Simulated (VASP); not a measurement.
A run of VASP 6.6.1:

Contents of INCAR:

```
PREC = Accurate
ENCUT = 520
EDIFF = 1E-7
ISMEAR = 0
SIGMA = 0.1
LREAL = False
LASPH = True
NELM = 80
ALGO = Normal
ISIF = 2
LWAVE = False
LCHARG = False
GGA = PE
NBANDS = 30
```

Contents of KPOINTS:

```
regular mesh
0
Gamma
  4 4 4
```

The input POSCAR:

```
P
1.0
   -4.5486695537      4.5486695537      4.5486695537
    4.5486695537     -4.5486695537      4.5486695537
    4.5486695537      4.5486695537     -4.5486695537
P
8
Direct
    0.2529875010      0.0000000000      0.0000000000
    0.7470124990      0.7470124990      0.7470124990
    0.0000000000      0.2529875010      0.0000000000
    0.0000000000      0.0000000000      0.2529875010
    0.0000000000      0.7470124990      0.0000000000
    0.2529875010      0.2529875010      0.2529875010
    0.7470124990      0.0000000000      0.0000000000
    0.0000000000      0.0000000000      0.7470124990
```

Potentials or basis: VASP PAW PBE potentials, release 64 (P).

Command:

```console
$ cat potpaw_PBE.64/P/POTCAR > POTCAR
$ mpirun -np 1 vasp_std > vasp.out
```

Hardware: 1 thread of Oxide Virtual Turin-like Processor (shared host).

Problem. Estimate the wall time of this run.

Solution. It took 2.9 min on 1 thread of Oxide Virtual Turin-like Processor, with other jobs on the host, peak memory 0.45 GiB. Counts: scf iterations 17, k points 8.
